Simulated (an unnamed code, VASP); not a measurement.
Given: the input of a run of VASP 6.6.1 on TaTe.

The input POSCAR:

```
TaTe
1.0
    3.3971356842      0.0000000000      0.0000000000
    0.0000000000      3.3971356842      0.0000000000
    0.0000000000      0.0000000000      3.3971356842
Ta Te
1 1
Direct
    0.5000000000      0.5000000000      0.5000000000
    0.0000000000      0.0000000000      0.0000000000
```

INCAR.step1

```
PREC = Accurate ; ENCUT = 520
EDIFF = 1E-5 ; ISMEAR = -1
SIGMA = 0.05 ; LREAL = F
LASPH = T ; NELM = 80
ALGO = Normal ; ISIF = 2
LWAVE = T ; LCHARG = F
NBANDS = 16 ; GGA = PE
```

INCAR.step2

```
PREC = Accurate ; ENCUT = 520
EDIFF = 1E-6 ; ISMEAR = -1
SIGMA = 0.05 ; LREAL = F
LASPH = T ; NELM = 80
ALGO = Normal ; ISIF = 2
LWAVE = F ; LCHARG = F
GGA = PE ; LHFCALC = T
HFSCREEN = 0.2079 ; PRECFOCK = Normal
NBANDS = 16 ; ISTART = 1
```

File KPOINTS:

```
Automatic mesh
0
Gamma
  4 4 4
```

Potentials or basis: VASP PAW PBE potentials, release 64 (Ta_pv, Te).

The run is started by

```sh
$ cat potpaw_PBE.64/Ta_pv/POTCAR potpaw_PBE.64/Te/POTCAR > POTCAR
$ cp INCAR.step1 INCAR
$ mpirun -np 1 vasp_std > vasp.out
$ cp INCAR.step2 INCAR
$ mpirun -np 1 vasp_std > vasp.out
```

Task: Translate it to the unnamed code. Potentials there: unnamed-code PAW.

Result: As run (the cutoff follows the program's own potentials):

File input.yaml:

```yaml
crystal:
  lattice:
    - [3.3971356842, 0.0, 0.0]
    - [0.0, 3.3971356842, 0.0]
    - [0.0, 0.0, 3.3971356842]
  atoms:
    - { symbol: Ta, position: [0.5, 0.5, 0.5] }
    - { symbol: Te, position: [0.0, 0.0, 0.0] }
hamiltonian:
  xc: hse06
  pseudopotentials: { kind: paw }
kpoints:
  mp_grid: { grid: [4, 4, 4] }
scf:
  occupations: { method: fermi_dirac, width: 0.05 }
output:
  forces: true
  stress: true
  eigenvalues: true
```

Potentials or basis: unnamed-code PAW.

Run with:

```console
$ dft run input.yaml --threads 2 --pin off --max-ram 5632MiB --backend cpu --events-out ev --progress --plain --runs-dir out
```

Both were run:

|  | VASP | unnamed code | unnamed code less VASP |
| --- | --- | --- | --- |
| gap on the k mesh at the Fermi level (eV) | none | none | - |
| pressure (GPa) | -2.3 | -1.3 | +0.98 |

A gap of «none» marks a metal or a gap that the smearing closes. VASP's potentials hold 17 valence electrons a cell and the unnamed code's 29, so a difference there can come from the potentials and not from the codes.

The k mesh is coarse, so the values compare programs but aren't converged. Spin-orbit coupling is off throughout.

Run times:

|  | VASP | unnamed code |
| --- | --- | --- |
| wall time | not given | 10 s |
| run on | 1 core | 2 threads |
| processor | AMD EPYC 9R45 (Zen 5) | Intel Xeon at 2.7 GHz |
| launch command | `mpirun -np 1 vasp_std > vasp.out` | `dft run input.yaml --threads 2 --pin off --max-ram 5632MiB --backend cpu --events-out ev --progress --plain --runs-dir out` |

Each time is that of a single run on a host shared with other jobs, which can slow it. A time includes anything else that the run computed. The unnamed code was a development build. These times show the scale of the cost.
